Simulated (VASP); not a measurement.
The system is Au.

```xyz
3
Lattice="3.3013 0.0000 0.0000 0.0000 3.3013 0.0000 -1.6507 -1.6507 4.9520" Properties=species:S:1:pos:R:3 pbc="T T T"
Au    0.0000    0.0000    0.0000
Au    0.0000    0.0000    3.3013
Au    1.6507    1.6507    1.6507
```

This isn't the form of Au at room conditions, which is fcc.

| Quantity | Value |
| --- | --- |
| Program | VASP 6.6.1 |
| Task | relaxation of cell and atoms |
| Functional | PBE |
| Potentials or basis | VASP PAW PBE potentials, release 64 (Au) |
| Cutoff | 600 eV |
| k mesh | 14 × 14 × 14 |
| Occupations | gaussian, width 0.1 eV |
| Spin | no spin polarisation |

At the start: pressure 0.2 GPa; volume 17.99 Å³/atom.

Where does the relaxation end?

Over 25 steps the energy falls by 19.4 meV/atom and the volume is 17.94 Å³/atom (-0.3 %); space group Im-3m (No. 229, to 0.1 Å) before, I4/mmm (No. 139, to 0.1 Å).

The path:
```tsv
step	energy change (eV)	largest force (eV/Å)	pressure (GPa)	volume (Å³)
1	0.0000	0.0000	0.19	53.97
2	-0.0003	0.0000	-0.26	54.13
3	-0.0003	0.0000	-0.28	54.15
4	-0.0005	0.0000	-0.28	54.15
5	-0.0012	0.0000	-0.29	54.15
6	-0.0025	0.0000	-0.30	54.16
7	-0.0046	0.0000	-0.28	54.15
8	-0.0093	0.0000	-0.15	54.09
9	-0.0212	0.0000	0.52	53.80
10	-0.0443	0.0000	3.61	52.56
11	-0.0337	0.0000	4.62	52.21
12	-0.0425	0.0000	3.82	52.48
13	-0.0426	0.0000	3.81	52.49
14	-0.0427	0.0000	3.77	52.50
15	-0.0430	0.0000	3.67	52.52
16	-0.0434	0.0000	3.55	52.55
17	-0.0429	0.0000	3.33	52.62
18	-0.0434	0.0000	3.48	52.58
19	-0.0438	0.0000	3.42	52.59
20	-0.0449	0.0000	3.25	52.64
21	-0.0470	0.0000	2.94	52.74
22	-0.0507	0.0000	2.39	52.93
23	-0.0557	0.0000	1.33	53.32
24	-0.0574	0.0000	-0.68	54.10
25	-0.0581	0.0000	0.07	53.82
```

Final structure:
```xyz
3
Lattice="2.9693 0.0000 0.0000 0.0000 2.9693 0.0000 -1.4847 -1.4847 6.1045" Properties=species:S:1:pos:R:3 pbc="T T T"
Au    0.0000    0.0000    0.0000
Au    0.0000    0.0000    4.0696
Au    1.4847    1.4847    2.0348
```

Caveat: a cell axis changed by over 15 % at a fixed basis, so the end point is rough.

The PBE cell relaxation behind this (3 atoms in its input) took 19 min on one MPI rank of Intel Xeon 6975P-C (Granite Rapids). Command: `mpirun -np 1 vasp_std > vasp.out`. The host was shared with other jobs, which can slow a run.
